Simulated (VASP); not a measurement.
# Sr (P6/mmm) in VASP: a series of runs, part 2 of 2

VASP 6.6.1.

**3. Single point, PBEsol**

Input file INCAR:

```
  PREC = Accurate
  ENCUT = 520
  EDIFF = 1E-6
  ISMEAR = -1
  SIGMA = 0.05
  LREAL = False
  LASPH = True
  NELM = 60
  ALGO = Normal
  ISIF = 2
  LWAVE = False
  LCHARG = True
  GGA = PS
  LELF = True
  LVHAR = True
  NBANDS = 22
```

Input file KPOINTS:

```
Automatic mesh
0
Gamma
  7 7 10
```

Input file POSCAR:

```
Sr
1.0
    5.3454948290      0.0000000000      0.0000000000
   -2.6727474145      4.6293343177      0.0000000000
    0.0000000000      0.0000000000      3.1363643476
Sr
3
Direct
    0.0000000000      0.0000000000      0.0000000000
    0.3333333333      0.6666666667      0.5000000000
    0.6666666667      0.3333333333      0.5000000000
```

Potentials or basis: VASP PAW PBE potentials, release 64 (Sr_sv).

Command:

```
> cat potpaw_PBE.64/Sr_sv/POTCAR > POTCAR
> mpirun -np 1 vasp_std > vasp.out
```

OUTCAR:

```text
PREC = Accurate
   ENCUT = 520
   EDIFF = 1E-6
   ISMEAR = -1
   LREAL = False
   LASPH = True
   NELM = 60
   ISIF = 2
   GGA = PS

 ion  position               nearest neighbor table
   1  0.000  0.000  0.000-   2 3.46   3 3.46   2 3.46   3 3.46   2 3.46   2 3.46   3 3.46   3 3.46
                             3 3.46   3 3.46   2 3.46   2 3.46
   2  0.333  0.667  0.500-   3 3.09   3 3.09   3 3.09   1 3.46   1 3.46   1 3.46   1 3.46   1 3.46
                             1 3.46   3 4.40   3 4.40   3 4.40   3 4.40   3 4.40   3 4.40
   3  0.667  0.333  0.500-   2 3.09   2 3.09   2 3.09   1 3.46   1 3.46   1 3.46   1 3.46   1 3.46
                             1 3.46   2 4.40   2 4.40   2 4.40   2 4.40   2 4.40   2 4.40

  LATTYP: Found a hexagonal cell.
 ALAT       =     5.3454948290
 C/A-ratio  =     0.5867304053

  Lattice vectors:

 A1 = (   5.3454948290,   0.0000000000,   0.0000000000)
 A2 = (  -2.6727474145,   4.6293343177,   0.0000000000)
 A3 = (   0.0000000000,   0.0000000000,   3.1363643476)

Analysis of symmetry for initial positions (statically):
=====================================================================
 Subroutine PRICEL returns:
 Original cell was already a primitive cell.

 Routine SETGRP: Setting up the symmetry group for a
 hexagonal supercell.

 Subroutine GETGRP returns: Found 24 space group operations
 (whereof 24 operations were pure point group operations)
 out of a pool of 24 trial point group operations.

The static configuration has the point symmetry D_6h.

Analysis of symmetry for dynamics (positions and initial velocities):
=====================================================================
 Subroutine PRICEL returns:
 Original cell was already a primitive cell.

 Routine SETGRP: Setting up the symmetry group for a
 hexagonal supercell.

 Subroutine GETGRP returns: Found 24 space group operations
 (whereof 24 operations were pure point group operations)
 out of a pool of 24 trial point group operations.

The dynamic configuration has the point symmetry D_6h.

 Subroutine INISYM returns: Found 24 space group operations
 (whereof 24 operations are pure point group operations),
 and found     1 'primitive' translations

----------------------------------------------------------------------------------------

                                     Primitive cell

  volume of cell :      77.6127

  direct lattice vectors                    reciprocal lattice vectors
     5.345494829  0.000000000  0.000000000     0.187073420  0.108006889  0.000000000
    -2.672747414  4.629334318  0.000000000     0.000000000  0.216013779  0.000000000
     0.000000000  0.000000000  3.136364348     0.000000000  0.000000000  0.318840507

  length of vectors
     5.345494829  5.345494829  3.136364348     0.216013779  0.216013779  0.318840507

  position of ions in fractional coordinates (direct lattice)
     0.000000000  0.000000000  0.000000000
     0.333333333  0.666666667  0.500000000
     0.666666667  0.333333333  0.500000000

  ion indices of the primitive-cell ions
   primitive index   ion index
                 1           1
                 2           2
                 3           3

----------------------------------------------------------------------------------------

 KPOINTS: Automatic mesh

Automatic generation of k-mesh.
 Grid dimensions read from file:
 generate k-points for:    7    7   10

 Generating k-lattice:

  Cartesian coordinates                     Fractional coordinates (reciprocal lattice)
     0.026724774  0.015429556  0.000000000     0.142857143  0.000000000  0.000000000
     0.000000000  0.030859111  0.000000000     0.000000000  0.142857143  0.000000000
     0.000000000  0.000000000  0.031884051     0.000000000  0.000000000  0.100000000

  Length of vectors
     0.030859111  0.030859111  0.031884051

  Shift w.r.t. Gamma in fractional coordinates (k-lattice)
     0.000000000  0.000000000  0.000000000

 Subroutine IBZKPT returns following result:
 ===========================================

 Found     48 irreducible k-points:

 Following reciprocal coordinates:
            Coordinates               Weight
  0.000000  0.000000  0.000000      1.000000
  0.142857  0.000000  0.000000      6.000000
  0.285714  0.000000  0.000000      6.000000
  0.428571  0.000000  0.000000      6.000000
  0.142857  0.142857  0.000000      6.000000
  0.285714  0.142857  0.000000     12.000000
[... 16 lines left out ...]
  0.428571  0.142857  0.200000     12.000000
  0.285714  0.285714  0.200000     12.000000
 [... further k-points ...]
   k-points           NKPTS =     48   k-points in BZ     NKDIM =     48   number of bands    NBANDS=     22
   number of dos      NEDOS =    301   number of ions     NIONS =      3
   total plane-waves  NPLWV =  38400
   dimension x,y,z NGX =    40 NGY =   40 NGZ =   24
   dimension x,y,z NGXF=    80 NGYF=   80 NGZF=   48
   ions per type =               3
   NGX,Y,Z   is equivalent  to a cutoff of  12.44, 12.44, 12.72 a.u.
   NGXF,Y,Z  is equivalent  to a cutoff of  24.88, 24.88, 25.44 a.u.
 SYSTEM =  unknown system
   PREC   = accura    normal or accurate (medium, high low for compatibility)
   ISTART =      0    job   : 0-new  1-cont  2-samecut
   ICHARG =      2    charge: 1-file 2-atom 10-const
   ISPIN  =      1    spin polarized calculation?
   LNONCOLLINEAR =      F non collinear calculations
   LSORBIT =      F    spin-orbit coupling
   LASPH  =      T    aspherical Exc in radial PAW
   ENCUT  =  520.0 eV  38.22 Ry    6.18 a.u.   9.94  9.94  5.83*2*pi/ulx,y,z
   NELM   =     60;   NELMIN=  2; NELMDL= -5     # of ELM steps
   EDIFF  = 0.1E-05   stopping-criterion for ELM
   LREAL  =      F    real-space projection
   EDIFFG = 0.1E-04   stopping-criterion for IOM
   NSW    =      0    number of steps for IOM
   IBRION =     -1    ionic relax: 0-MD 1-quasi-New 2-CG
   NFREE  =      0    steps in history (QN), initial steepest desc. (CG)
   ISIF   =      2    stress and relaxation
   ISYM   =      2    0-nonsym 1-usesym 2-fastsym
   POTIM  = 0.5000    time-step for ionic-motion
   TEBEG  =    0.0;   TEEND  =   0.0 temperature during run
   PSTRESS=    0.0 pullay stress
   NELECT =      30.0000    total number of electrons
   NUPDOWN=      -1.0000    fix difference up-down
   EMIN   =  10.00;   EMAX   =-10.00  energy-range for DOS
   EFERMI =   0.00;   METHOD = LEGACY
   ISMEAR =    -1;   SIGMA  =   0.05  broadening in eV -4-tet -1-fermi 0-gaus
   EFERMI_NEDOS =   21; number of points for ismear=-14 and -15
   IALGO  =     38    algorithm
   IMIX   =      4    mixing-type and parameters
     AMIX     =   0.40;   BMIX     =  1.00
     AMIX_MAG =   1.60;   BMIX_MAG =  1.00
  volume/ion in A,a.u.               =      25.87       174.59
  Fermi-wavevector in a.u.,A,eV,Ry     =   1.192534  2.253563 19.349367  1.422138
  Thomas-Fermi vector in A             =   2.328570
   LORBIT       =      0    0 simple, 1 ext, 2 COOP (PROOUT), +10 PAW based schemes
   GGA     = PS    functional components
   LHFCALC =     F    Hartree Fock is set to
   AEXX    =    0.0000 exact exchange contribution
   IVDW    =     0    specifies the selected vdW correction
   LEPSILON=     F    determine dielectric tensor
   LRPA    =     F    only Hartree local field effects (RPA)
 non-spin polarized calculation
  energy-cutoff  :      520.00
  volume of cell :       77.61
 maximum number of plane-waves:      2112
 NGX is ok and might be reduce to    40

 number of electron      30.0000000 magnetization

 Free energy of the ion-electron system (eV)
  ---------------------------------------------------
  ext. energy  EPLUGINS =         0.00000000
  ---------------------------------------------------
  free energy    TOTEN  =        -1.72135362 eV

  energy without entropy =       -1.68994958  energy(sigma->0) =       -1.70565160

 E-fermi :   4.6993     XC(G=0): -10.2213

 val. band max:        4.6877825492   @ k =   0.4286   0.0000   0.5000
 cond. band min:       4.7059404711   @ k =   0.4286   0.0000   0.3000
 fundamental gap:      0.0181579219
 Fermi energy:         4.6992822378

 k-point     1 :       0.0000    0.0000    0.0000
  band No.  band energies     occupation
      1     -30.8913      2.00000
      2     -30.4897      2.00000
      3     -30.4151      2.00000
      4     -13.5388      2.00000
      5     -13.5388      2.00000
      6     -13.1018      2.00000
[... 574 lines left out ...]
      6     -13.0985      2.00000
[... 14 lines left out ...]
     21       7.6335      0.00000
     22       8.1494      0.00000

 [... further k-points ...]

------------------------ aborting loop because EDIFF is reached ----------------------------------------

  FORCE on cell =-STRESS in cart. coord.  units (eV):
  Direction    XX          YY          ZZ          XY          YZ          ZX
  --------------------------------------------------------------------------------------
  -------------------------------------------------------------------------------------
  Total       11.2855533     11.2855533     11.3047157      0.0000000      0.0000000      0.0000000
  in kB      232.9702529    232.9702529    233.3658264      0.0000000      0.0000000      0.0000000
  external PRESSURE =     233.1021107 kB  Pullay stress =       0.0000000 kB

 VOLUME and BASIS-vectors are now :
 -----------------------------------------------------------------------------
  energy-cutoff  :      520.00
  volume of cell :       77.61
      direct lattice vectors                 reciprocal lattice vectors
     5.345494829  0.000000000  0.000000000     0.187073420  0.108006889  0.000000000
    -2.672747414  4.629334318  0.000000000     0.000000000  0.216013779  0.000000000
     0.000000000  0.000000000  3.136364348     0.000000000  0.000000000  0.318840507

 POSITION                                       TOTAL-FORCE (eV/Angst)
 -----------------------------------------------------------------------------------
      0.00000      0.00000      0.00000        -0.000000      0.000000      0.000000
     -0.00000      3.08622      1.56818        -0.000000      0.000000      0.000000
      2.67275      1.54311      1.56818         0.000000     -0.000000      0.000000
 -----------------------------------------------------------------------------------
    total drift:                                0.000000     -0.000000      0.000000

  FREE ENERGIE OF THE ION-ELECTRON SYSTEM (eV)
  ---------------------------------------------------
  free  energy   TOTEN  =        -1.7213536221 eV

  energy  without entropy=       -1.6899495809  energy(sigma->0) =       -1.70565160
```

OSZICAR:

```text
N       E                     dE             d eps       ncg     rms          rms(c)
DAV:   1     0.168653876580E+03    0.16865E+03   -0.15314E+04  2112   0.130E+03
DAV:   2     0.834202460505E+01   -0.16031E+03   -0.15528E+03  2632   0.279E+02
DAV:   3    -0.156591981283E+01   -0.99079E+01   -0.94128E+01  3408   0.491E+01
DAV:   4    -0.189082674773E+01   -0.32491E+00   -0.32395E+00  2940   0.778E+00
DAV:   5    -0.189649480718E+01   -0.56681E-02   -0.56670E-02  2926   0.942E-01    0.317E+01
DAV:   6    -0.176367742486E+01    0.13282E+00   -0.11450E-01  3482   0.174E+00    0.189E+01
DAV:   7    -0.172168730848E+01    0.41990E-01   -0.20087E-01  3668   0.207E+00    0.112E+00
DAV:   8    -0.172135520839E+01    0.33210E-03   -0.97704E-03  2568   0.650E-01    0.176E-01
DAV:   9    -0.172135666765E+01   -0.14593E-05   -0.67636E-04  3278   0.139E-01    0.857E-02
DAV:  10    -0.172135361900E+01    0.30486E-05   -0.20813E-05  3108   0.383E-02    0.187E-02
DAV:  11    -0.172135362214E+01   -0.31405E-08   -0.21672E-06  2340   0.100E-02
   1 F= -.17213536E+01 E0= -.17056516E+01  d E =-.314040E-01
```

stdout:

```text
POSCAR found type information on POSCAR Sr
 POSCAR found :  1 types and       3 ions
 scaLAPACK will be used
 -----------------------------------------------------------------------------
|                                                                             |
|                                                                             |
|     You enforced a specific xc type in the INCAR file but a different       |
|     I HOPE YOU KNOW WHAT YOU ARE DOING!                                     |
|                                                                             |
 -----------------------------------------------------------------------------

 LDA part: xc-table for (Slater+PW92), standard interpolation
 POSCAR, INCAR and KPOINTS ok, starting setup
 FFT: planning ... GRIDC
 FFT: planning ... GRID_SOFT
 FFT: planning ... GRID
 WAVECAR not read
 entering main loop
```

Wall time 51 s (1 thread of Intel Xeon 8481C, shared host); peak memory 0.22 GiB.

Results:

```yaml
Free_energy: -1.7214 eV
Pressure: 23.3 GPa
Band_gap_on_the_k_mesh: zero (bands 15 and 16 overlap by 1.69 eV)
```

Levels at points of the mesh, in eV from the Fermi level:
```
           k point  band 12  band 13  band 14  band 15  band 16  band 17  band 18  band 19
(0.00, 0.00, 0.00)   -16.49    -3.94    -0.73     1.31     1.31     1.32     1.32     1.48
(0.00, 0.00, 0.50)   -16.88    -1.32    -1.32    -0.39    -0.39    -0.03     0.69     2.72
```

Caveat: the cell stands under pressure; the PAW data sets were made with another functional, which shifts forces and pressure a little.

**4. Single point, PBEsol**

Input file INCAR:

```
SYSTEM = Sr
PREC = Accurate
ENCUT = 520
EDIFF = 1E-6
ISMEAR = -1
SIGMA = 0.05
LREAL = .False.
LASPH = .True.
NELM = 60
ALGO = Normal
ISIF = 2
LWAVE = .False.
LCHARG = .False.
GGA = PS
NBANDS = 11
```

Input file KPOINTS:

```
regular mesh
0
Gamma
  14 14 13
  0 0 0
```

Input file POSCAR:

```
Sr
1.0
    3.1886456392      0.0000000000      0.0000000000
   -1.5943228196      2.7614481272      0.0000000000
    0.0000000000      0.0000000000      2.8883489208
Sr
1
Direct
    0.0000000000      0.0000000000      0.0000000000
```

Command:

```
> cat potpaw_PBE.64/Sr_sv/POTCAR > POTCAR
> mpirun -np 1 vasp_std > vasp.out
```

Wall time 27 s (1 thread of Intel Xeon 8481C, shared host); peak memory 0.17 GiB.

The run converged. Its results:

```
Free energy            : -0.4780 eV
Pressure               : 23.5 GPa
Band gap on the k mesh : zero (bands 5 and 6 overlap by 1.14 eV)
```

Stress tensor (GPa, compression positive):
```
23.39  0.00  0.00
 0.00 23.39  0.00
 0.00  0.00 23.68
```

Levels at points of the mesh, in eV from the Fermi level:
| k point | band 1 | band 2 | band 3 | band 4 | band 5 | band 6 | band 7 | band 8 | band 9 | band 10 |
| --- | --- | --- | --- | --- | --- | --- | --- | --- | --- | --- |
| (0.00, 0.00, 0.00) | -36.11 | -17.07 | -17.07 | -16.73 | -3.97 | 0.04 | 2.92 | 2.92 | 9.58 | 9.58 |
| (0.50, 0.00, 0.00) | -35.77 | -19.17 | -17.53 | -16.48 | -1.77 | 1.08 | 2.63 | 5.42 | 8.67 | 9.32 |

Caveat: the cell stands under pressure; the PAW data sets were made with another functional, which shifts forces and pressure a little.
